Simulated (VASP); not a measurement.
Here is a VASP 6.6.1 calculation.

Contents of INCAR:

```
SYSTEM = Mg
PREC = Accurate ; ENCUT = 520
EDIFF = 1E-6 ; ISMEAR = 1
SIGMA = 0.1 ; LREAL = .FALSE.
LASPH = .TRUE. ; NELM = 120
ALGO = Normal ; ISIF = 2
LWAVE = .FALSE. ; LCHARG = .FALSE.
GGA = PE ; IVDW = 12
NBANDS = 18 ; GGA_COMPAT = .FALSE.
```

Contents of KPOINTS:

```
regular mesh
0
G
  18 18 4
  0 0 0
```

Contents of POSCAR:

```
Mg
1.0
    3.1960131491      0.0000000000      0.0000000000
   -1.5980065745      2.7678285779      0.0000000000
    0.0000000000      0.0000000000     20.6992982409
Mg
8
Direct
    0.0000000000      0.0000000000      0.0002969310
    0.3333333333      0.6666666667      0.1250000000
    0.0000000000      0.0000000000      0.2497030690
    0.3333333333      0.6666666667      0.3750000000
    0.6666666667      0.3333333333      0.5002969310
    0.3333333333      0.6666666667      0.6250000000
    0.6666666667      0.3333333333      0.7497030690
    0.3333333333      0.6666666667      0.8750000000
```

Potentials or basis: VASP PAW PBE potentials, release 64 (Mg).

Run with:

```console
$ cat potpaw_PBE.64/Mg/POTCAR > POTCAR
$ mpirun -np 1 vasp_std > vasp.out
```

(1) Estimate the band gap on the k mesh.

(2) What does it give for the dispersion energy per atom?

(3) What does it give for the pressure?

Answers

(1) zero (bands 8 and 9 overlap by 2.20 eV).

(2) -0.284 eV.

(3) -2.0 GPa.

Time and hardware: the PBE+D3(BJ) single point behind this (8 atoms in its input) needed 3.7 min of wall time on one MPI rank of Intel Xeon 8481C. The host was shared with other jobs, which can slow a run.
